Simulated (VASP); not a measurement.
# B17N18 (a cell with a defect) in VASP: single point with PBE

Aim: the single point of B17N18 (a cell with a defect) with PBE.

All numbers are computed with VASP 6.6.1; they aren't measurements. Logs are shortened: lines on timing, memory, paths and dates and some standing lists are left out, and cuts for length are marked.

## 1. The cell of the first run

The cell holds a defect, 35 atoms: a = 7.465 Å, b = 7.465 Å, c = 6.495 Å, α = 90.00°, β = 90.00°, γ = 120.00°.

## 2. Single point, PBE

File INCAR:

```
SYSTEM = B17N18
PREC = Accurate ; ENCUT = 520
EDIFF = 1E-6 ; ISMEAR = -1
SIGMA = 0.01 ; LREAL = Auto
LASPH = .True. ; NELM = 120
ALGO = Normal ; ISIF = 2
LWAVE = .False. ; LCHARG = .True.
GGA = PE ; LELF = .True.
LVHAR = .True. ; NBANDS = 94
NELECT = 144.0 ; GGA_COMPAT = .False.
```

File KPOINTS:

```
regular mesh
0
Gamma
  1 1 1
  0 0 0
```

File POSCAR:

```
B17N18
1.0
    7.4650312800      0.0000000000      0.0000000000
   -3.7325156400      6.4649067300      0.0000000000
    0.0000000000      0.0000000000      6.4954828800
B N
17 18
Direct
    0.1103738068      0.2227251003      0.2501797064
    0.2315711125      0.1136200460      0.7038358940
    0.1092160564      0.5536775934      0.2489203697
    0.2315832621      0.4529401772      0.7968660830
    0.1092156930      0.8906212016      0.2515483499
    0.2242564960      0.7796414102      0.7504778459
    0.4429208623      0.2262410056      0.3416548147
    0.5521548786      0.1079364373      0.6848854938
    0.4429415060      0.5517686718      0.1589319869
    0.4460511008      0.8905689193      0.2502506788
    0.5521868212      0.7792307315      0.8156594510
    0.7746905258      0.2214474330      0.2653407040
    0.8916736733      0.1133396088      0.7502484557
    0.7693729674      0.5522257550      0.2503345833
    0.8893844919      0.4515568626      0.7298855355
    0.7746792244      0.8883096446      0.2350665883
    0.8893564274      0.7728258440      0.7703790607
    0.1245349833      0.2297754727      0.7503178886
    0.2171735608      0.1099361568      0.2714360168
    0.1180640205      0.5579887152      0.7430968704
    0.2171737627      0.4423217719      0.2290257749
    0.1180926864      0.8951037102      0.7577930834
    0.2210756613      0.7780845432      0.2503084113
    0.4279096409      0.1909489265      0.5997313936
    0.5557490978      0.1097041349      0.2787631087
    0.4280214348      0.5719655603      0.9007895345
    0.5525118200      0.4438017623      0.2503507484
    0.4482851408      0.8916781387      0.7504276572
    0.5557312982      0.7811167602      0.2217414820
    0.7791854074      0.2226901424      0.7162181913
    0.8866244296      0.1108493950      0.2501159698
    0.7876713280      0.5613712852      0.7498417115
    0.8870632668      0.4444477113      0.2688842434
    0.7791712533      0.8914925212      0.7841409321
    0.8870480858      0.7776735551      0.2315576883
```

Potentials or basis: VASP PAW PBE potentials, release 64 (B, N).

Run with:

```
$ cat potpaw_PBE.64/B/POTCAR potpaw_PBE.64/N/POTCAR > POTCAR
$ mpirun -np 1 vasp_gam > vasp.out
```

OUTCAR:

```text
SYSTEM = B17N18
   PREC = Accurate
   ENCUT = 520
   EDIFF = 1E-6
   ISMEAR = -1
   LREAL = Auto
   LASPH = .True.
   NELM = 120
   ISIF = 2
   GGA = PE
   NELECT = 144.0

 ion  position               nearest neighbor table
   1  0.110  0.223  0.250-  21 1.43  19 1.43  31 1.45
   2  0.232  0.114  0.704-  24 1.45  22 1.46  18 1.47
   3  0.109  0.554  0.249-  21 1.42  33 1.44  23 1.45
   4  0.232  0.453  0.797-  26 1.45  20 1.46  18 1.47
   5  0.109  0.891  0.252-  19 1.42  35 1.44  23 1.45
   6  0.224  0.780  0.750-  22 1.43  20 1.43  28 1.45
   7  0.443  0.226  0.342-  27 1.53  19 1.53  25 1.54  24 1.69
   8  0.552  0.108  0.685-  24 1.46  28 1.46  30 1.48
   9  0.443  0.552  0.159-  27 1.53  21 1.53  29 1.54  26 1.69
  10  0.446  0.891  0.250-  29 1.43  25 1.43  23 1.45
  11  0.552  0.779  0.816-  26 1.46  28 1.46  34 1.48
  12  0.775  0.221  0.265-  25 1.42  33 1.44  31 1.44
  13  0.892  0.113  0.750-  34 1.45  30 1.45  18 1.51
  14  0.769  0.552  0.250-  27 1.40  35 1.46  33 1.46
  15  0.889  0.452  0.730-  32 1.37  20 1.48  30 1.48
[... 14 lines left out ...]
  30  0.779  0.223  0.716-  13 1.45   8 1.48  15 1.48
  31  0.887  0.111  0.250-  16 1.44  12 1.44   1 1.45
  32  0.788  0.561  0.750-  17 1.37  15 1.37
  33  0.887  0.444  0.269-  12 1.44   3 1.44  14 1.46
  34  0.779  0.891  0.784-  13 1.45  11 1.48  17 1.48
  35  0.887  0.778  0.232-  16 1.44   5 1.44  14 1.46

  LATTYP: Found a hexagonal cell.
 ALAT       =     7.4650312800
 C/A-ratio  =     0.8701213212

  Lattice vectors:

 A1 = (   7.4650312800,   0.0000000000,   0.0000000000)
 A2 = (  -3.7325156400,   6.4649067300,   0.0000000000)
 A3 = (   0.0000000000,   0.0000000000,   6.4954828800)

Analysis of symmetry for initial positions (statically):
=====================================================================
 Subroutine PRICEL returns:
 Original cell was already a primitive cell.

 Routine SETGRP: Setting up the symmetry group for a
 hexagonal supercell.

 Subroutine GETGRP returns: Found  1 space group operations
 (whereof  1 operations were pure point group operations)
 out of a pool of 24 trial point group operations.

The static configuration has the point symmetry C_1 .

Analysis of symmetry for dynamics (positions and initial velocities):
=====================================================================
 Subroutine PRICEL returns:
 Original cell was already a primitive cell.

 Routine SETGRP: Setting up the symmetry group for a
 hexagonal supercell.

 Subroutine GETGRP returns: Found  1 space group operations
 (whereof  1 operations were pure point group operations)
 out of a pool of 24 trial point group operations.

The dynamic configuration has the point symmetry C_1 .

 Subroutine INISYM returns: Found  1 space group operations
 (whereof  1 operations are pure point group operations),
 and found     1 'primitive' translations

----------------------------------------------------------------------------------------

                                     Primitive cell

  volume of cell :     313.4768

  direct lattice vectors                    reciprocal lattice vectors
     7.465031280  0.000000000  0.000000000     0.133957912  0.077340636  0.000000000
    -3.732515640  6.464906730  0.000000000     0.000000000  0.154681273  0.000000000
     0.000000000  0.000000000  6.495482880     0.000000000  0.000000000  0.153953142

  length of vectors
     7.465031280  7.465031281  6.495482880     0.154681273  0.154681273  0.153953142

  position of ions in fractional coordinates (direct lattice)
     0.110373807  0.222725100  0.250179706
     0.231571112  0.113620046  0.703835894
     0.109216056  0.553677593  0.248920370
     0.231583262  0.452940177  0.796866083
     0.109215693  0.890621202  0.251548350
     0.224256496  0.779641410  0.750477846
[... 27 lines left out ...]
     0.779171253  0.891492521  0.784140932
     0.887048086  0.777673555  0.231557688

  ion indices of the primitive-cell ions
   primitive index   ion index
                 1           1
                 2           2
                 3           3
                 4           4
                 5           5
                 6           6
[... 27 lines left out ...]
                34          34
                35          35

----------------------------------------------------------------------------------------

 KPOINTS: regular mesh

Automatic generation of k-mesh.
 Grid dimensions read from file:
 generate k-points for:    1    1    1

 Generating k-lattice:

  Cartesian coordinates                     Fractional coordinates (reciprocal lattice)
     0.133957912  0.077340636  0.000000000     1.000000000  0.000000000  0.000000000
     0.000000000  0.154681273  0.000000000     0.000000000  1.000000000  0.000000000
     0.000000000  0.000000000  0.153953142     0.000000000  0.000000000  1.000000000

  Length of vectors
     0.154681273  0.154681273  0.153953142

  Shift w.r.t. Gamma in fractional coordinates (k-lattice)
     0.000000000  0.000000000  0.000000000

 Subroutine IBZKPT returns following result:
 ===========================================

 Found      1 irreducible k-points:

 Following reciprocal coordinates:
            Coordinates               Weight
  0.000000  0.000000  0.000000      1.000000
   k-points           NKPTS =      1   k-points in BZ     NKDIM =      1   number of bands    NBANDS=     94
   number of dos      NEDOS =    301   number of ions     NIONS =     35
   total plane-waves  NPLWV = 150528
   dimension x,y,z NGX =    56 NGY =   56 NGZ =   48
   dimension x,y,z NGXF=   112 NGYF=  112 NGZF=   96
   ions per type =              17  18
   NGX,Y,Z   is equivalent  to a cutoff of  12.47, 12.47, 12.29 a.u.
   NGXF,Y,Z  is equivalent  to a cutoff of  24.94, 24.94, 24.57 a.u.
 SYSTEM =  B17N18
   PREC   = accura    normal or accurate (medium, high low for compatibility)
   ISTART =      0    job   : 0-new  1-cont  2-samecut
   ICHARG =      2    charge: 1-file 2-atom 10-const
   ISPIN  =      1    spin polarized calculation?
   LNONCOLLINEAR =      F non collinear calculations
   LSORBIT =      F    spin-orbit coupling
   LASPH  =      T    aspherical Exc in radial PAW
   ENCUT  =  520.0 eV  38.22 Ry    6.18 a.u.  13.88 13.88 12.08*2*pi/ulx,y,z
   NELM   =    120;   NELMIN=  2; NELMDL= -5     # of ELM steps
   EDIFF  = 0.1E-05   stopping-criterion for ELM
   LREAL  =      T    real-space projection
   EDIFFG = 0.1E-04   stopping-criterion for IOM
   NSW    =      0    number of steps for IOM
   IBRION =     -1    ionic relax: 0-MD 1-quasi-New 2-CG
   NFREE  =      0    steps in history (QN), initial steepest desc. (CG)
   ISIF   =      2    stress and relaxation
   ISYM   =      2    0-nonsym 1-usesym 2-fastsym
   POTIM  = 0.5000    time-step for ionic-motion
   TEBEG  =    0.0;   TEEND  =   0.0 temperature during run
   PSTRESS=    0.0 pullay stress
   NELECT =     144.0000    total number of electrons
   NUPDOWN=      -1.0000    fix difference up-down
   EMIN   =  10.00;   EMAX   =-10.00  energy-range for DOS
   EFERMI =   0.00;   METHOD = LEGACY
   ISMEAR =    -1;   SIGMA  =   0.01  broadening in eV -4-tet -1-fermi 0-gaus
   EFERMI_NEDOS =   21; number of points for ismear=-14 and -15
   IALGO  =     38    algorithm
   IMIX   =      4    mixing-type and parameters
     AMIX     =   0.40;   BMIX     =  1.00
     AMIX_MAG =   1.60;   BMIX_MAG =  1.00
  volume/ion in A,a.u.               =       8.96        60.44
  Fermi-wavevector in a.u.,A,eV,Ry     =   1.263166  2.387038 21.709310  1.595589
  Thomas-Fermi vector in A             =   2.396537
   LORBIT       =      0    0 simple, 1 ext, 2 COOP (PROOUT), +10 PAW based schemes
   GGA     = PE    functional components
   LHFCALC =     F    Hartree Fock is set to
   AEXX    =    0.0000 exact exchange contribution
   IVDW    =     0    specifies the selected vdW correction
   LEPSILON=     F    determine dielectric tensor
   LRPA    =     F    only Hartree local field effects (RPA)
 non-spin polarized calculation
  energy-cutoff  :      520.00
  volume of cell :      313.48
 maximum number of plane-waves:      4207
 NGX is ok and might be reduce to    54
   NGX = 27   NGY = 27   NGZ = 25

 number of electron     144.0000003 magnetization

 Free energy of the ion-electron system (eV)
  ---------------------------------------------------
  ext. energy  EPLUGINS =         0.00000000
  ---------------------------------------------------
  free energy    TOTEN  =      -286.04324248 eV

  energy without entropy =     -286.04324248  energy(sigma->0) =     -286.04324248

 E-fermi :   4.2239     XC(G=0): -10.2555

 val. band max:        3.9771025197   @ k =   0.0000   0.0000   0.0000
 cond. band min:       7.0573676950   @ k =   0.0000   0.0000   0.0000
 fundamental gap:      3.0802651753
 Fermi energy:         4.2238594494

 k-point     1 :       0.0000    0.0000    0.0000
  band No.  band energies     occupation
      1     -15.5644      2.00000
      2     -14.8666      2.00000
      3     -13.7348      2.00000
      4     -13.6332      2.00000
      5     -13.5976      2.00000
      6     -13.5685      2.00000
[... 76 lines left out ...]
     83       9.5233      0.00000
     84       9.8001      0.00000
 [bands above 84 left out]

------------------------ aborting loop because EDIFF is reached ----------------------------------------

  FORCE on cell =-STRESS in cart. coord.  units (eV):
  Direction    XX          YY          ZZ          XY          YZ          ZX
  --------------------------------------------------------------------------------------
  -------------------------------------------------------------------------------------
  Total       30.3962710     29.8782149     30.5131049      0.4311925      1.6929027     -0.9760379
  in kB      155.3551133    152.7073327    155.9522506      2.2038215      8.6524132     -4.9885222
  external PRESSURE =     154.6715655 kB  Pullay stress =       0.0000000 kB

 VOLUME and BASIS-vectors are now :
 -----------------------------------------------------------------------------
  energy-cutoff  :      520.00
  volume of cell :      313.48
      direct lattice vectors                 reciprocal lattice vectors
     7.465031280  0.000000000  0.000000000     0.133957912  0.077340636  0.000000000
    -3.732515640  6.464906730  0.000000000     0.000000000  0.154681273  0.000000000
     0.000000000  0.000000000  6.495482880     0.000000000  0.000000000  0.153953142

 POSITION                                       TOTAL-FORCE (eV/Angst)
 -----------------------------------------------------------------------------------
     -0.00738      1.43990      1.62504         0.005407      0.002881      0.000699
      1.30460      0.73454      4.57175        -0.006893      0.014881     -0.000436
     -1.25131      3.57947      1.61686         0.001372      0.003796      0.001915
      0.03817      2.92822      5.17603         0.009643     -0.016282     -0.002755
     -2.50896      5.75778      1.63393         0.002334     -0.002167     -0.000508
     -1.23594      5.04031      4.87472         0.005447      0.001293     -0.002046
[... 27 lines left out ...]
      2.48903      5.76342      5.09337         0.001152     -0.006181      0.003258
      3.71916      5.02759      1.50408         0.000727      0.000966      0.001188
 -----------------------------------------------------------------------------------
    total drift:                               -0.000619     -0.005195     -0.000436

  FREE ENERGIE OF THE ION-ELECTRON SYSTEM (eV)
  ---------------------------------------------------
  free  energy   TOTEN  =      -286.0432424777 eV

  energy  without entropy=     -286.0432424777  energy(sigma->0) =     -286.04324248
```

Run time: 69 s. Hardware: 1 thread of Intel Xeon 8481C, shared host; peak memory 0.35 GiB.

What came out:

```
Free energy   : -286.0432 eV
Largest force : 0.027 eV/Å
```

Forces in eV/Å, atoms in the order of the input:
```
B    0.005  0.003  0.001
B   -0.007  0.015  0.000
B    0.001  0.004  0.002
B    0.010 -0.016 -0.003
B    0.002 -0.002 -0.001
B    0.005  0.001 -0.002
B   -0.004  0.005  0.022
B    0.009  0.014 -0.002
B    0.003 -0.007 -0.022
B   -0.007 -0.003  0.002
B    0.015  0.004  0.002
B   -0.002  0.002  0.002
B    0.004  0.005 -0.001
B    0.002  0.001 -0.002
B   -0.006 -0.021 -0.006
B    0.004 -0.003 -0.003
B   -0.021  0.009  0.007
N    0.001  0.001 -0.001
N    0.003  0.001  0.001
N   -0.005 -0.003 -0.003
N    0.001  0.003  0.000
N   -0.007 -0.005  0.002
N    0.002 -0.002 -0.002
N   -0.001  0.007 -0.023
N   -0.004  0.001  0.002
N    0.007 -0.007  0.025
N   -0.004  0.000 -0.001
N    0.000 -0.001  0.000
N    0.000 -0.002 -0.001
N   -0.005  0.002 -0.002
N    0.000  0.001  0.001
N   -0.004 -0.002  0.001
N   -0.001  0.001  0.001
N    0.001 -0.006  0.003
N    0.001  0.001  0.001
```

Levels at points of the mesh, in eV from the Fermi level:
```tsv
k point	band 70	band 71	band 72	band 73	band 74	band 75
(0.00, 0.00, 0.00)	-1.29	-0.76	-0.25	2.83	3.13	3.24
```

Caveat: the k points lie up to 0.97 Å⁻¹ apart, too coarse for converged energies, forces and pressures; the cell carries a net charge on a neutralising background, which shifts energy and pressure; the cell is charged against a uniform background, so pressure and absolute levels hang on convention.
